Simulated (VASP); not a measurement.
Crystal: KPrI4.

```
K Pr I
1.0
     0.00000    4.86104    4.86104
     4.86104    0.00000    4.86104
     4.86104    4.86104    0.00000
K Pr I
1 1 4
Direct
  0.00000 0.00000 0.00000
  0.25000 0.25000 0.25000
  0.13100 0.62300 0.62300
  0.62300 0.62300 0.62300
  0.62300 0.13100 0.62300
  0.62300 0.62300 0.13100
```

The cell was built from a structure type or drawn by symmetry, and may not be a known phase.

* Program: VASP 6.6.1
* Task: relaxation of cell and atoms
* Functional: PBE
* Potentials or basis: VASP PAW PBE potentials, release 64 (K_sv, Pr_3, I), 4f in core
* Cutoff: 500 eV
* k mesh: 2 × 2 × 2
* Occupations: gaussian, width 0.15 eV
* Spin: no spin polarisation

At the start: pressure 2.3 GPa; volume 38.29 Å³/atom.

Q: Where does the relaxation end?

A: Over 3 steps the energy falls by 32.1 meV/atom and the volume is 42.76 Å³/atom (+11.7 %); space group F-43m (No. 216, to 0.1 Å) before and after.

The path:
| step | energy change (eV) | largest force (eV/Å) | pressure (GPa) | volume (Å³) |
| --- | --- | --- | --- | --- |
| 1 | 0.0000 | 0.3989 | 2.34 | 229.73 |
| 2 | -0.1807 | 0.0977 | 0.50 | 248.86 |
| 3 | -0.1928 | 0.0118 | -0.05 | 256.58 |

Final structure:
```yaml
crystal:
  lattice:
    - [0.00000, 5.04350, 5.04350]
    - [5.04350, 0.00000, 5.04350]
    - [5.04350, 5.04350, 0.00000]
  atoms:
    - { symbol: K, position: [0.00000, 0.00000, 0.00000] }
    - { symbol: Pr, position: [0.25000, 0.25000, 0.25000] }
    - { symbol: I, position: [0.12627, 0.62458, 0.62458] }
    - { symbol: I, position: [0.62458, 0.62458, 0.62458] }
    - { symbol: I, position: [0.62458, 0.12627, 0.62458] }
    - { symbol: I, position: [0.62458, 0.62458, 0.12627] }
```

Caveat: the k points lie up to 0.54 Å⁻¹ apart in the final cell; the run has no spin polarisation.

The PBE cell relaxation behind this (6 atoms in its input) took 2.1 min of wall time on one MPI rank of Intel Xeon Platinum 8488C (Sapphire Rapids). Launch command: `mpirun -np 1 vasp_std > vasp.out`. The host was shared, so the time is rough.
